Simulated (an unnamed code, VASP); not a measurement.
## Two plane-wave programs on CaSe

```xyz
2
Lattice="3.6348 0.0000 0.0000 0.0000 3.6348 0.0000 0.0000 0.0000 3.6348" Properties=species:S:1:pos:R:3 pbc="T T T"
Ca    0.0000    0.0000    0.0000
Se    1.8174    1.8174    1.8174
```

Alike in both runs: task single point; functional PBE-based screened hybrid with a share of 0.3 of exact exchange and HFSCREEN = 0.2078; k mesh 4 × 4 × 4; no spin polarisation.

|  | VASP | unnamed code |
| --- | --- | --- |
| version | VASP 6.6.1 | unnamed code |
| potentials or method | VASP PAW PBE potentials, release 64 (Ca_sv, Se) | plane waves |
| plane-wave cutoff (eV) | 520 | 420 |
| occupations | gaussian, width 0.01 eV | fixed |
| valence electrons in the cell | 16 | 26 |

```tsv
	VASP	unnamed code	unnamed code less VASP
gap on the k mesh at the Fermi level (eV)	1.71	1.69	-0.019
pressure (GPa)	0.3	0.3	-0.01
```

VASP's potentials were made for PBE, not for PBE-based screened hybrid. VASP's potentials hold 16 valence electrons a cell and the unnamed code's 26, so a difference there can come from the potentials and not from the codes. The unnamed code's warnings: stress exchange threshold loose, stress scf threshold loose.

The k mesh is coarse, so the values compare programs but aren't converged.

Cost of the runs:

- unnamed code: 16 s of wall time on 4 threads (processor not recorded), started by `dft run input.yaml --threads 4 --pin off --max-ram 3686MiB --backend cpu --events-out ev --progress --plain --runs-dir out`.

Each run was timed once on a host shared with other jobs, which can slow it. A time includes anything else that the run computed. The unnamed code was a development build.
